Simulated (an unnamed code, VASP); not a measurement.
# Two plane-wave programs on Al2Cu

```
CELL_PARAMETERS angstrom
4.32520 0.00000 0.00000
0.00000 4.32520 0.00000
0.00000 0.00000 2.74610
ATOMIC_POSITIONS crystal
Al 0.50000 0.00000 0.50000
Al 0.00000 0.50000 0.50000
Cu 0.00000 0.00000 0.00000
```

Alike in both runs: task single point; functional LDA; k mesh 10 × 10 × 14; occupations gaussian, width 0.15 eV; no spin polarisation.

```csv
,VASP,unnamed code
version,VASP 6.6.1,unnamed code
potentials or method,"VASP PAW LDA potentials, release 64 (Al, Cu)","scalar-relativistic, plane waves, PAW"
plane-wave cutoff (eV),520,520
valence electrons in the cell,17,25
```

```tsv
	VASP	unnamed code	unnamed code less VASP
gap on the k mesh at the Fermi level (eV)	none	none	-
pressure (GPa)	-7.5	-7.9	-0.33
traceless stress, the component that is largest in VASP (GPa)	3.16	3.19	+0.035
```

The unnamed code warns that its potentials were made for another functional, while VASP's fit it. LDA's correlation is that of Perdew and Zunger in VASP and of Perdew and Wang (1992) in the unnamed code. A gap of «none» marks a metal or a gap that the smearing closes. VASP's potentials hold 17 valence electrons a cell and the unnamed code's 25, so a difference there can come from the potentials and not from the codes.

Time and hardware:

- unnamed code: 13 s of wall time on 2 threads of an Arm Neoverse N1, started by `dft run input.yaml --threads 2 --pin off --max-ram 4096MiB --backend cpu --events-out ev --progress --plain --runs-dir out`.

Each run was timed once on a host shared with other jobs, which can slow it. A time includes anything else that the run computed. The unnamed code was a development build.
